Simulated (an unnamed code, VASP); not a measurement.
# GaN: VASP beside the unnamed code

```
CELL_PARAMETERS angstrom
3.14598 0.00000 0.00000
-1.57299 2.72450 0.00000
0.00000 0.00000 10.14542
ATOMIC_POSITIONS crystal
Ga 0.00000 0.00000 0.78587
Ga 0.66667 0.33333 0.03735
Ga 0.33333 0.66667 0.53735
Ga 0.00000 0.00000 0.28587
N 0.00000 0.00000 0.09304
N 0.66667 0.33333 0.34375
N 0.00000 0.00000 0.59304
N 0.33333 0.66667 0.84374
```

Alike in both runs: task single point; functional r2SCAN; k mesh 10 × 10 × 3; occupations fermi-dirac, width 0.05 eV; no spin polarisation.

|  | VASP | unnamed code |
| --- | --- | --- |
| version | VASP 6.6.1 | unnamed code |
| potentials or method | VASP PAW PBE potentials, release 64 (Ga_d, N) | unnamed-code PAW |
| plane-wave cutoff (eV) | 520 | 500 |
| valence electrons in the cell | 72 | 72 |

|  | VASP | unnamed code | unnamed code less VASP |
| --- | --- | --- | --- |
| gap on the k mesh at the Fermi level (eV) | 1.69 | 1.70 | +0.004 |
| least direct gap on the mesh (eV) | 1.69 | 1.70 | +0.004 |
| pressure (GPa) | 6.7 | 5.4 | -1.23 |
| traceless stress, the component that is largest in VASP (GPa) | 3.21 | 3.79 | +0.585 |
| rms of the force components (eV/Å) | 0.246 | 0.225 | -0.0208 |

VASP's potentials were made for PBE, not for r2SCAN. Atom by atom the forces differ by 0.023 eV/Å (rms over components). The functional is the same, so the differences come from potentials, cutoffs and numerics.

Noted on the unnamed code's run: odd divisions of the mesh miss points on the zone boundary, where band edges often lie, so the gap on the mesh can be too wide.

Run times:

- unnamed code: 6.6 s of wall time on 4 threads of an Arm Neoverse V1, started by `dft run input.yaml --threads 4 --pin off --max-ram 11264MiB --backend cpu --events-out ev --progress --plain --runs-dir out`.

Each time is that of a single run on a shared host, so it is rough. A time includes anything else that the run computed. The unnamed code was a development build. These times show the scale of the cost.
